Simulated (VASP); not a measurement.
# NaSe (P1) in VASP: single point with r2SCAN

Aim: the single point of NaSe with r2SCAN.

All numbers are computed with VASP 6.6.1; they aren't measurements. Logs are shortened: lines on timing, memory, paths and dates and some standing lists are left out, and cuts for length are marked.

**1. The cell of the first run**

The typed cell holds 2 atoms: a = 3.586 Å, b = 3.529 Å, c = 3.524 Å, α = 89.74°, β = 87.36°, γ = 88.75°.

**2. Single point, r2SCAN**

POSCAR

```
NaSe
1.0
    3.5845300000      0.0387510000      0.0819180000
    0.0387510000      3.5289940000      0.0075490000
    0.0819180000      0.0075490000      3.5227620000
Na Se
1 1
Direct
    0.0012860000      0.0584370000      0.8856480000
    0.5517310000      0.5830150000      0.5636950000
```

INCAR.step1

```
SYSTEM = NaSe
  PREC = Accurate
  ENCUT = 440
  ISMEAR = -5
  SIGMA = 0.1
  LREAL = .FALSE.
  LASPH = .TRUE.
  NELM = 120
  NBANDS = 14
  GGA = PE
  ALGO = Normal
  EDIFF = 1E-5
  LWAVE = .TRUE.
  LCHARG = .FALSE.
  GGA_COMPAT = .FALSE.
```

INCAR.step2

```
SYSTEM = NaSe
  PREC = Accurate
  ENCUT = 440
  EDIFF = 1E-6
  ISMEAR = -5
  SIGMA = 0.1
  LREAL = .FALSE.
  LASPH = .TRUE.
  NELM = 120
  ALGO = Normal
  ISIF = 2
  LWAVE = .FALSE.
  LCHARG = .FALSE.
  METAGGA = R2SCAN
  LMIXTAU = .TRUE.
  NBANDS = 14
  ISTART = 1
  GGA_COMPAT = .FALSE.
```

KPOINTS

```
Automatic mesh
0
G
  5 5 5
  0 0 0
```

Potentials or basis: VASP PAW PBE potentials, release 64 (Na_pv, Se).

The run is started by

```
> cat potpaw_PBE.64/Na_pv/POTCAR potpaw_PBE.64/Se/POTCAR > POTCAR
> cp INCAR.step1 INCAR
> mpirun -np 1 vasp_std > vasp.out
> cp INCAR.step2 INCAR
> mpirun -np 1 vasp_std > vasp.out
```

OUTCAR:

```text
SYSTEM = NaSe
   PREC = Accurate
   ENCUT = 440
   EDIFF = 1E-6
   ISMEAR = -5
   LREAL = .FALSE.
   LASPH = .TRUE.
   NELM = 120
   ISIF = 2
   METAGGA = R2SCAN
   ISTART = 1

 ion  position               nearest neighbor table
   1  0.001  0.058  0.886-   2 2.65   2 2.71   2 2.77
   2  0.552  0.583  0.564-   1 2.65   1 2.71   1 2.77

  LATTYP: Found a triclinic cell.
 ALAT       =     3.5856753227
 B/A-ratio  =     0.9827221088
 C/A-ratio  =     0.9842538733
 COS(alpha) =     0.0045358822
 COS(beta)  =     0.0218319159
 COS(gamma) =     0.0461029804

  Lattice vectors:

 A1 = (  -3.5845300000,  -0.0387510000,  -0.0819180000)
 A2 = (  -0.0819180000,  -0.0075490000,  -3.5227620000)
 A3 = (  -0.0387510000,  -3.5289940000,  -0.0075490000)

Analysis of symmetry for initial positions (statically):
=====================================================================
 Subroutine PRICEL returns:
 Original cell was already a primitive cell.

 Routine SETGRP: Setting up the symmetry group for a
 triclinic supercell.

 Subroutine GETGRP returns: Found  1 space group operations
 (whereof  1 operations were pure point group operations)
 out of a pool of  2 trial point group operations.

The static configuration has the point symmetry C_1 .

Analysis of symmetry for dynamics (positions and initial velocities):
=====================================================================
 Subroutine PRICEL returns:
 Original cell was already a primitive cell.

 Routine SETGRP: Setting up the symmetry group for a
 triclinic supercell.

 Subroutine GETGRP returns: Found  1 space group operations
 (whereof  1 operations were pure point group operations)
 out of a pool of  2 trial point group operations.

The dynamic configuration has the point symmetry C_1 .

 Subroutine INISYM returns: Found  1 space group operations
 (whereof  1 operations are pure point group operations),
 and found     1 'primitive' translations

----------------------------------------------------------------------------------------

                                     Primitive cell

  volume of cell :      44.5331

  direct lattice vectors                    reciprocal lattice vectors
     3.584530000  0.038751000  0.081918000     0.279157793 -0.003051490 -0.006484972
     0.038751000  3.528994000  0.007549000    -0.003051490  0.283401529 -0.000536348
[... 96 lines left out ...]
   TEBEG  =    0.0;   TEEND  =   0.0 temperature during run
   PSTRESS=    0.0 pullay stress
   NELECT =      13.0000    total number of electrons
   NUPDOWN=      -1.0000    fix difference up-down
   EMIN   =  10.00;   EMAX   =-10.00  energy-range for DOS
   EFERMI =   0.00;   METHOD = LEGACY
   ISMEAR =    -5;   SIGMA  =   0.10  broadening in eV -4-tet -1-fermi 0-gaus
   EFERMI_NEDOS =   21; number of points for ismear=-14 and -15
   IALGO  =     38    algorithm
   IMIX   =      4    mixing-type and parameters
     AMIX     =   0.40;   BMIX     =  1.00
     AMIX_MAG =   1.60;   BMIX_MAG =  1.00
  volume/ion in A,a.u.               =      22.27       150.26
  Fermi-wavevector in a.u.,A,eV,Ry     =   1.085997  2.052236 16.046556  1.179389
  Thomas-Fermi vector in A             =   2.222123
   LORBIT       =      0    0 simple, 1 ext, 2 COOP (PROOUT), +10 PAW based schemes
   METAGGA = R2SCAN    functional components
   LHFCALC =     F    Hartree Fock is set to
   AEXX    =    0.0000 exact exchange contribution
   IVDW    =     0    specifies the selected vdW correction
   LEPSILON=     F    determine dielectric tensor
   LRPA    =     F    only Hartree local field effects (RPA)
 non-spin polarized calculation
 Fermi weights with tetrahedron method with Bloechl corrections
  energy-cutoff  :      440.00
  volume of cell :       44.53
 maximum number of plane-waves:       948
 NGX is ok and might be reduce to    28
   NGX = 13   NGY = 13   NGZ = 13

 number of electron      13.0000013 magnetization

 Free energy of the ion-electron system (eV)
  ---------------------------------------------------
  ext. energy  EPLUGINS =         0.00000000
  ---------------------------------------------------
  free energy    TOTEN  =       -19.07584428 eV

  energy without entropy =      -19.07584428  energy(sigma->0) =      -19.07584428

 E-fermi :   1.5323     XC(G=0):  -9.3192

 val. band max:        1.9527106734   @ k =   0.4000   0.0000   0.0000
 cond. band min:       1.7353520125   @ k =   0.0000   0.0000   0.0000
 fundamental gap:     -0.2173586609
 Fermi energy:         1.5323304503

 k-point     1 :       0.0000    0.0000    0.0000
  band No.  band energies     occupation
      1     -22.1914      2.00000
      2     -22.1720      2.00000
      3     -22.1703      2.00000
      4     -11.4565      2.00000
      5       1.4218      2.00000
      6       1.6290      1.36257
      7       1.7354      0.25320
      8       5.9353      0.00000
      9       8.3454      0.00000
     10       8.9520      0.00000
     11      16.5719      0.00000
     12      17.0151      0.00000
     13      17.0813      0.00000
     14      17.3607      0.00000
[... 377 lines left out ...]
      1     -22.2163      2.00000
      2     -22.1938      2.00000
      3     -22.1665      2.00000
      4     -10.6401      2.00000
      5      -1.7377      2.00000
      6       0.6545      2.02126
      7       1.9953      0.19993
      8       8.1516      0.00000
      9       9.3697      0.00000
     10      11.8794      0.00000
     11      12.5150      0.00000
     12      13.2522      0.00000
     13      15.3072      0.00000
     14      17.2228      0.00000

 [... further k-points ...]

------------------------ aborting loop because EDIFF is reached ----------------------------------------

  FORCE on cell =-STRESS in cart. coord.  units (eV):
  Direction    XX          YY          ZZ          XY          YZ          ZX
  --------------------------------------------------------------------------------------
  -------------------------------------------------------------------------------------
  Total        1.8026440      1.2577708     -0.6192969     -0.0396487      0.2670467      0.5213324
  in kB       64.8541954     45.2511483    -22.2806049     -1.4264529      9.6076092     18.7561135
  external PRESSURE =      29.2749129 kB  Pullay stress =       0.0000000 kB

 VOLUME and BASIS-vectors are now :
 -----------------------------------------------------------------------------
  energy-cutoff  :      440.00
  volume of cell :       44.53
      direct lattice vectors                 reciprocal lattice vectors
     3.584530000  0.038751000  0.081918000     0.279157793 -0.003051490 -0.006484972
     0.038751000  3.528994000  0.007549000    -0.003051490  0.283401529 -0.000536348
     0.081918000  0.007549000  3.522762000    -0.006484972 -0.000536348  0.284020120

 POSITION                                       TOTAL-FORCE (eV/Angst)
 -----------------------------------------------------------------------------------
      0.07942      0.21296      3.12047         0.426835      0.240613      0.895789
      2.04647      2.08309      2.03536        -0.426835     -0.240613     -0.895789
 -----------------------------------------------------------------------------------
    total drift:                               -0.004419     -0.015635     -0.019526

  FREE ENERGIE OF THE ION-ELECTRON SYSTEM (eV)
  ---------------------------------------------------
  free  energy   TOTEN  =       -19.0758442752 eV

  energy  without entropy=      -19.0758442752  energy(sigma->0) =      -19.07584428
```

OUTCAR.step1:

```text
SYSTEM = NaSe
   PREC = Accurate
   ENCUT = 440
   ISMEAR = -5
   LREAL = .FALSE.
   LASPH = .TRUE.
[... 637 lines left out ...]
      0.07942      0.21296      3.12047         0.427155      0.246816      0.912202
      2.04647      2.08309      2.03536        -0.427155     -0.246816     -0.912202
 -----------------------------------------------------------------------------------
    total drift:                               -0.000454     -0.000194     -0.000292

  FREE ENERGIE OF THE ION-ELECTRON SYSTEM (eV)
  ---------------------------------------------------
  free  energy   TOTEN  =        -5.7646346616 eV

  energy  without entropy=       -5.7646346616  energy(sigma->0) =       -5.76463466
```

OSZICAR.step1:

```text
N       E                     dE             d eps       ncg     rms          rms(c)
DAV:   1     0.666978525156E+02    0.66698E+02   -0.48646E+03  1770   0.846E+02
DAV:   2    -0.141958874100E+01   -0.68117E+02   -0.64344E+02  1934   0.216E+02
DAV:   3    -0.578486239897E+01   -0.43653E+01   -0.43216E+01  2322   0.500E+01
DAV:   4    -0.583862731133E+01   -0.53765E-01   -0.54104E-01  1974   0.602E+00
DAV:   5    -0.583922143682E+01   -0.59413E-03   -0.59959E-03  2328   0.662E-01    0.186E+00
DAV:   6    -0.577918937850E+01    0.60032E-01   -0.44819E-02  2244   0.146E+00    0.115E+00
DAV:   7    -0.576450641270E+01    0.14683E-01   -0.51333E-02  2302   0.148E+00    0.334E-01
DAV:   8    -0.576461732471E+01   -0.11091E-03   -0.40134E-03  1890   0.486E-01    0.880E-02
DAV:   9    -0.576466020949E+01   -0.42885E-04   -0.12812E-04  2358   0.127E-01    0.322E-02
DAV:  10    -0.576463815732E+01    0.22052E-04   -0.35233E-05  1908   0.447E-02    0.421E-03
DAV:  11    -0.576463466165E+01    0.34957E-05   -0.23808E-06  1596   0.201E-02
   1 F= -.57646347E+01 E0= -.57646347E+01  d E =0.000000E+00
```

Run time: 95 s. Hardware: 1 thread of Intel Xeon 8481C, shared host; peak memory 0.17 GiB.

Results:

```
Free energy            : -19.0758 eV
Pressure               : 2.9 GPa
Largest force          : 1.021 eV/Å
Band gap on the k mesh : zero (an odd number of electrons rules out a gap without spin polarisation)
```

Forces on the atoms (eV/Å):
```
Na   0.427  0.241  0.896
Se  -0.427 -0.241 -0.896
```

Levels at points of the mesh, in eV from the Fermi level:
| k point | band 5 | band 6 | band 7 | band 8 | band 9 | band 10 |
| --- | --- | --- | --- | --- | --- | --- |
| (0.00, 0.00, 0.00) | -0.11 | 0.10 | 0.20 | 4.40 | 6.81 | 7.42 |

Caveat: the stress differs along the axes, from -2 to 6 GPa; the PAW data sets were made with another functional, which shifts forces and pressure a little; an odd number of electrons without spin polarisation forces a metal; a magnetic or distorted state may lie lower; tetrahedron occupations give inexact forces and stress in metals.
